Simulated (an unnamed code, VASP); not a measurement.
**One calculation of SiO2, two programs**

```
Si O
1.0
     4.18010    0.00000    0.00000
     0.00000    4.18010    0.00000
     0.00000    0.00000    2.85290
Si O
2 4
Direct
  0.50000 0.50000 0.50000
  0.00000 0.00000 0.00000
  0.69443 0.69443 0.00000
  0.19443 0.80557 0.50000
  0.30557 0.30557 0.00000
  0.80557 0.19443 0.50000
```

Alike in both runs: task single point; functional LDA; k mesh 6 × 6 × 8; occupations gaussian, width 0.05 eV; no spin polarisation.

|  | VASP | unnamed code |
| --- | --- | --- |
| version | VASP 6.6.1 | unnamed code |
| potentials or method | VASP PAW LDA potentials, release 64 (Si, O), cutoff 520 eV | scalar-relativistic, plane waves, PAW |
| valence electrons in the cell | 32 | 32 |

|  | VASP | unnamed code | unnamed code less VASP |
| --- | --- | --- | --- |
| gap on the k mesh at the Fermi level (eV) | 4.16 | 4.16 | 0.000 |
| least direct gap on the mesh (eV) | 4.16 | 4.16 | 0.000 |
| pressure (GPa) | -23.9 | -24.8 | -0.84 |
| traceless stress, the component that is largest in VASP (GPa) | -18.17 | -18.47 | -0.298 |
| rms of the force components (eV/Å) | 0.021 | 0.017 | -0.0035 |

LDA's correlation is that of Perdew and Zunger in VASP and of Perdew and Wang (1992) in the unnamed code. Atom by atom the forces differ by 0.004 eV/Å (rms over components).

Cost of the runs:

|  | VASP | unnamed code |
| --- | --- | --- |
| wall time | not given | 3.8 s |
| run on | 1 core | 2 threads |
| processor | Intel Xeon 6975P-C | Arm Neoverse N1 |
| launch command | `mpirun -np 1 vasp_std > vasp.out` | `dft run input.yaml --threads 2 --pin off --max-ram 4096MiB --backend cpu --events-out ev --progress --plain --runs-dir out` |

Each time is that of a single run on a host shared with other jobs, which can slow it. A time includes anything else that the run computed. The unnamed code was a development build. These times show the scale of the cost.
